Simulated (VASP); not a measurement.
# Ba3InBP2 (P-4m2) in VASP: single point with PBE

Aim: the single point of Ba3InBP2 with PBE.

Program: VASP 6.6.1. These are calculated values, not measurements. Logs are shortened: lines on timing, memory, paths and dates and some standing lists are left out, and cuts for length are marked.

**1. The cell of the first run**

It takes space group P-4m2 (No. 115, tetragonal). Conventional cell: a = 5.751 Å, b = 5.751 Å, c = 6.343 Å, α = 90.00°, β = 90.00°, γ = 90.00°. Ba (site symmetry -4m2) has 4 P at 3.24 Å and 4 Ba at 3.35 Å and 4 B at 4.07 Å within 4.3 Å. Within 4.1 Å of Ba (site symmetry 2mm) lie 6 P at 3.13 to 4.07 Å and 2 In at 3.22 Å and 2 Ba at 3.35 Å and 2 B at 3.35 Å. In (site symmetry -4m2) has 2 B at 3.17 Å and 4 Ba at 3.22 Å and 4 P at 3.33 Å within 4.2 Å. B (site symmetry -4m2) has 2 In at 3.17 Å and 4 P at 3.24 Å and 8 Ba at 3.35 to 4.07 Å within 4.2 Å. P (site symmetry 2mm) has 8 Ba at 3.13 to 4.07 Å and 2 B at 3.24 Å and 2 In at 3.33 Å within 4.1 Å.

The cell was generated, and may not be a known phase.

**2. Single point, PBE**

INCAR reads:

```
PREC     = Accurate       # precision mode
ENCUT    = 500            # plane-wave cutoff, eV
EDIFF    = 1E-6           # SCF threshold, eV
ISMEAR   = 0              # smearing method
SIGMA    = 0.2            # smearing width, eV
LREAL    = F              # projectors in reciprocal space
LASPH    = T              # aspherical terms in the spheres
NELM     = 120            # most SCF steps
ALGO     = Normal         # electronic algorithm
ISIF     = 2              # what is computed and relaxed
LWAVE    = F              # write WAVECAR
LCHARG   = T              # write CHGCAR
GGA      = PE             # functional
LELF     = T              # ELF
LVHAR    = T            
NBANDS   = 37             # bands
GGA_COMPAT= F
```

KPOINTS reads:

```
Automatic mesh
0
Gamma
  3 3 3
```

POSCAR reads:

```
Ba3InBP2
1.0
    5.7510741149      0.0000000000      0.0000000000
    0.0000000000      5.7510741149      0.0000000000
    0.0000000000      0.0000000000      6.3433552973
Ba In B P
3 1 1 2
Direct
    0.0000000000      0.0000000000      0.5000000000
    0.0000000000      0.5000000000      0.2289472918
    0.5000000000      0.0000000000      0.7710527082
    0.5000000000      0.5000000000      0.0000000000
    0.5000000000      0.5000000000      0.5000000000
    0.0000000000      0.5000000000      0.7362166800
    0.5000000000      0.0000000000      0.2637833200
```

Potentials or basis: VASP PAW PBE potentials, release 64 (Ba_sv, In_d, B, P).

Started as:

```bash
> cat potpaw_PBE.64/Ba_sv/POTCAR potpaw_PBE.64/In_d/POTCAR potpaw_PBE.64/B/POTCAR potpaw_PBE.64/P/POTCAR > POTCAR
> mpirun -np 1 vasp_std > vasp.out
```

OUTCAR:

```text
PREC = Accurate
   ENCUT = 500
   EDIFF = 1E-6
   ISMEAR = 0
   LREAL = F
   LASPH = T
   NELM = 120
   ISIF = 2
   GGA = PE

 ion  position               nearest neighbor table
   1  0.000  0.000  0.500-   6 3.24   7 3.24   6 3.24   7 3.24   2 3.35   2 3.35   3 3.35   3 3.35

   2  0.000  0.500  0.229-   6 3.13   6 3.22   4 3.22   4 3.22   1 3.35   1 3.35   5 3.35   5 3.35

   3  0.500  0.000  0.771-   7 3.13   7 3.22   4 3.22   4 3.22   5 3.35   1 3.35   5 3.35   1 3.35

   4  0.500  0.500  0.000-   2 3.22   3 3.22   3 3.22   2 3.22   6 3.33   7 3.33   7 3.33   6 3.33

   5  0.500  0.500  0.500-   2 3.35   3 3.35   3 3.35   2 3.35
   6  0.000  0.500  0.736-   2 3.13   2 3.22   1 3.24   1 3.24   4 3.33   4 3.33
   7  0.500  0.000  0.264-   3 3.13   3 3.22   1 3.24   1 3.24   4 3.33   4 3.33

  LATTYP: Found a simple tetragonal cell.
 ALAT       =     5.7510741149
 C/A-ratio  =     1.1029861849

  Lattice vectors:

 A1 = (   5.7510741149,   0.0000000000,   0.0000000000)
 A2 = (   0.0000000000,   5.7510741149,   0.0000000000)
 A3 = (   0.0000000000,   0.0000000000,   6.3433552973)

Analysis of symmetry for initial positions (statically):
=====================================================================
 Subroutine PRICEL returns:
 Original cell was already a primitive cell.

 Routine SETGRP: Setting up the symmetry group for a
 simple tetragonal supercell.

 Subroutine GETGRP returns: Found  8 space group operations
 (whereof  8 operations were pure point group operations)
 out of a pool of 16 trial point group operations.

The static configuration has the point symmetry D_2d.

Analysis of symmetry for dynamics (positions and initial velocities):
=====================================================================
 Subroutine PRICEL returns:
 Original cell was already a primitive cell.

 Routine SETGRP: Setting up the symmetry group for a
 simple tetragonal supercell.

 Subroutine GETGRP returns: Found  8 space group operations
 (whereof  8 operations were pure point group operations)
 out of a pool of 16 trial point group operations.

The dynamic configuration has the point symmetry D_2d.

 Subroutine INISYM returns: Found  8 space group operations
 (whereof  8 operations are pure point group operations),
 and found     1 'primitive' translations

----------------------------------------------------------------------------------------

                                     Primitive cell

  volume of cell :     209.8055
[... 85 lines left out ...]
   NFREE  =      0    steps in history (QN), initial steepest desc. (CG)
   ISIF   =      2    stress and relaxation
   ISYM   =      2    0-nonsym 1-usesym 2-fastsym
   POTIM  = 0.5000    time-step for ionic-motion
   TEBEG  =    0.0;   TEEND  =   0.0 temperature during run
   PSTRESS=    0.0 pullay stress
   NELECT =      56.0000    total number of electrons
   NUPDOWN=      -1.0000    fix difference up-down
   EMIN   =  10.00;   EMAX   =-10.00  energy-range for DOS
   EFERMI =   0.00;   METHOD = LEGACY
   ISMEAR =     0;   SIGMA  =   0.20  broadening in eV -4-tet -1-fermi 0-gaus
   EFERMI_NEDOS =   21; number of points for ismear=-14 and -15
   IALGO  =     38    algorithm
   IMIX   =      4    mixing-type and parameters
     AMIX     =   0.40;   BMIX     =  1.00
     AMIX_MAG =   1.60;   BMIX_MAG =  1.00
  volume/ion in A,a.u.               =      29.97       202.26
  Fermi-wavevector in a.u.,A,eV,Ry     =   1.054060  1.991884 15.116640  1.111042
  Thomas-Fermi vector in A             =   2.189205
   LORBIT       =      0    0 simple, 1 ext, 2 COOP (PROOUT), +10 PAW based schemes
   GGA     = PE    functional components
   LHFCALC =     F    Hartree Fock is set to
   AEXX    =    0.0000 exact exchange contribution
   IVDW    =     0    specifies the selected vdW correction
   LEPSILON=     F    determine dielectric tensor
   LRPA    =     F    only Hartree local field effects (RPA)
 non-spin polarized calculation
 Gauss-broadening in eV      SIGMA  =   0.20
  energy-cutoff  :      500.00
  volume of cell :      209.81
 maximum number of plane-waves:      5355
 NGX is ok and might be reduce to    42

 number of electron      55.9999996 magnetization

 Free energy of the ion-electron system (eV)
  ---------------------------------------------------
  ext. energy  EPLUGINS =         0.00000000
  ---------------------------------------------------
  free energy    TOTEN  =       -23.45184883 eV

  energy without entropy =      -23.33054530  energy(sigma->0) =      -23.39119707

 E-fermi :   4.0402     XC(G=0):  -9.0779

 val. band max:        4.0212228542   @ k =   0.3333   0.3333   0.0000
 cond. band min:       4.0856021336   @ k =   0.0000   0.0000   0.0000
 fundamental gap:      0.0643792794
 Fermi energy:         4.0402410294

 k-point     1 :       0.0000    0.0000    0.0000
  band No.  band energies     occupation
      1     -24.9732      2.00000
      2     -24.4841      2.00000
      3     -24.3733      2.00000
      4     -10.9221      2.00000
      5     -10.9221      2.00000
      6     -10.8719      2.00000
[... 229 lines left out ...]
     36       6.3008      0.00000
     37       6.3937      0.00000

------------------------ aborting loop because EDIFF is reached ----------------------------------------

  FORCE on cell =-STRESS in cart. coord.  units (eV):
  Direction    XX          YY          ZZ          XY          YZ          ZX
  --------------------------------------------------------------------------------------
  -------------------------------------------------------------------------------------
  Total       -0.2076315     -0.2076315      2.2044536      0.0000000     -0.0000000      0.0000000
  in kB       -1.5855754     -1.5855754     16.8342810      0.0000000     -0.0000000      0.0000000
  external PRESSURE =       4.5543767 kB  Pullay stress =       0.0000000 kB

 VOLUME and BASIS-vectors are now :
 -----------------------------------------------------------------------------
  energy-cutoff  :      500.00
  volume of cell :      209.81
      direct lattice vectors                 reciprocal lattice vectors
     5.751074115  0.000000000  0.000000000     0.173880562  0.000000000  0.000000000
     0.000000000  5.751074115  0.000000000     0.000000000  0.173880562  0.000000000
     0.000000000  0.000000000  6.343355297     0.000000000  0.000000000  0.157645277

 POSITION                                       TOTAL-FORCE (eV/Angst)
 -----------------------------------------------------------------------------------
      0.00000      0.00000      3.17168        -0.000000      0.000000     -0.000000
      0.00000      2.87554      1.45229        -0.000000      0.000000     -0.124875
      2.87554      0.00000      4.89106         0.000000      0.000000      0.124875
      2.87554      2.87554      0.00000        -0.000000     -0.000000     -0.000000
      2.87554      2.87554      3.17168        -0.000000      0.000000     -0.000000
      0.00000      2.87554      4.67008        -0.000000      0.000000     -0.026990
      2.87554      0.00000      1.67327        -0.000000      0.000000      0.026990
 -----------------------------------------------------------------------------------
    total drift:                                0.000000     -0.000000     -0.000000

  FREE ENERGIE OF THE ION-ELECTRON SYSTEM (eV)
  ---------------------------------------------------
  free  energy   TOTEN  =       -23.4518488303 eV

  energy  without entropy=      -23.3305453039  energy(sigma->0) =      -23.39119707
```

OSZICAR:

```text
N       E                     dE             d eps       ncg     rms          rms(c)
DAV:   1     0.475374427126E+03    0.47537E+03   -0.23653E+04   444   0.137E+03
DAV:   2     0.350238034258E+02   -0.44035E+03   -0.42213E+03   499   0.325E+02
DAV:   3    -0.212890203343E+02   -0.56313E+02   -0.55223E+02   601   0.128E+02
DAV:   4    -0.244907367741E+02   -0.32017E+01   -0.31836E+01   640   0.269E+01
DAV:   5    -0.246172236300E+02   -0.12649E+00   -0.12632E+00   680   0.508E+00    0.870E+00
DAV:   6    -0.235165996517E+02    0.11006E+01   -0.36505E+00   619   0.145E+01    0.549E+00
DAV:   7    -0.234658547564E+02    0.50745E-01   -0.53166E-01   680   0.337E+00    0.220E+00
DAV:   8    -0.234511075024E+02    0.14747E-01   -0.68742E-02   635   0.148E+00    0.517E-01
DAV:   9    -0.234509921441E+02    0.11536E-03   -0.13829E-02   624   0.606E-01    0.230E-01
DAV:  10    -0.234514413157E+02   -0.44917E-03   -0.20880E-03   611   0.189E-01    0.142E-01
DAV:  11    -0.234518208167E+02   -0.37950E-03   -0.80003E-04   520   0.166E-01    0.274E-02
DAV:  12    -0.234518455758E+02   -0.24759E-04   -0.11101E-04   643   0.537E-02    0.152E-02
DAV:  13    -0.234518479257E+02   -0.23499E-05   -0.17233E-05   576   0.182E-02    0.461E-03
DAV:  14    -0.234518488303E+02   -0.90455E-06   -0.34536E-06   443   0.799E-03
   1 F= -.23451849E+02 E0= -.23391197E+02  d E =-.121304E+00
```

stdout:

```text
POSCAR found type information on POSCAR BaInB P
 POSCAR found :  4 types and       7 ions
 scaLAPACK will be used
 LDA part: xc-table for (Slater+PW92), standard interpolation
 POSCAR, INCAR and KPOINTS ok, starting setup
 FFT: planning ... GRIDC
 FFT: planning ... GRID_SOFT
 FFT: planning ... GRID
 WAVECAR not read
 entering main loop
```

Wall time 59 s (1 thread of Intel Xeon 8481C, shared host); peak memory 0.3 GiB.

Results:

| Quantity | Value |
| --- | --- |
| Free energy | -23.4518 eV |
| Pressure | 0.5 GPa |
| Largest force | 0.125 eV/Å |
| Band gap on the k mesh | zero (bands 28 and 29 overlap by 0.62 eV) |

Forces on the atoms (eV/Å):
```
Ba   0.000  0.000  0.000
Ba   0.000  0.000 -0.125
Ba   0.000  0.000  0.125
In   0.000  0.000  0.000
B    0.000  0.000  0.000
P    0.000  0.000 -0.027
P    0.000  0.000  0.027
```

Levels at points of the mesh, in eV from the Fermi level:
| k point | band 25 | band 26 | band 27 | band 28 | band 29 | band 30 | band 31 | band 32 |
| --- | --- | --- | --- | --- | --- | --- | --- | --- |
| (0.00, 0.00, 0.00) | -1.83 | -1.62 | -1.08 | -0.96 | -0.46 | -0.46 | -0.03 | 0.05 |

Caveat: the k points lie up to 0.36 Å⁻¹ apart, too coarse for converged energies and pressures of a metal; spin-orbit coupling is left out, which moves the levels of the heavy elements.

The gap in the log of VASP goes by the Fermi energy; the results here count the filled bands.